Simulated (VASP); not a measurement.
A run of VASP 6.6.1 is set up as follows.

File INCAR:

```
PREC = Accurate
ENCUT = 600
EDIFF = 1E-6
ISMEAR = 0
SIGMA = 0.1
LREAL = False
LASPH = True
NELM = 60
ALGO = Normal
ISIF = 3
LWAVE = False
LCHARG = False
GGA = PS
IBRION = 2
NSW = 80
EDIFFG = -0.05
```

Contents of KPOINTS:

```
regular mesh
0
Gamma
  10 10 10
```

The input POSCAR:

```
Cr
1.0
   -1.4588660070      1.4588660070      1.4588660070
    1.4588660070     -1.4588660070      1.4588660070
    1.4588660070      1.4588660070     -1.4588660070
Cr
1
Direct
    0.0000000000      0.0000000000      0.0000000000
```

Potentials or basis: VASP PAW PBE potentials, release 64 (Cr_pv).

Command:

```console
$ cat potpaw_PBE.64/Cr_pv/POTCAR > POTCAR
$ mpirun -np 1 vasp_std > vasp.out
```

Problem. What does it give for the relaxed cell?

Solution. a = 2.438 Å, b = 2.438 Å, c = 2.438 Å, α = 109.47°, β = 109.47°, γ = 109.47°.

Problem. Predict the space group after relaxing (to 0.05 Å).

Solution. Im-3m (No. 229).

Problem. Estimate the band gap on the k mesh.

Solution. Zero (band 6 reaches 13.90 eV, above the bottom of band 7 at 10.36 eV).

Problem. Estimate the relaxed volume.

Solution. 11.15 Å³/atom.

The path:
```
step  energy change (eV)  largest force (eV/Å)  pressure (GPa)  volume (Å³)
   1              0.0000                0.0000          -24.26        12.42
   2              0.2410                0.0000           71.72         9.34
   3             -0.1067                0.0000           -1.64        11.21
   4             -0.1070                0.0000           -0.41        11.15
```

Caveat: the PAW data sets were made with another functional, which shifts forces and pressure a little; the run has no spin polarisation. Spin polarisation is off, so any magnetic state and its effect on volume and gap are missing.

Time and hardware: the PBEsol cell relaxation behind this needed 14 s of wall time on one MPI rank of Intel Xeon Platinum 8375C (Ice Lake). The host was shared, so the time is rough.
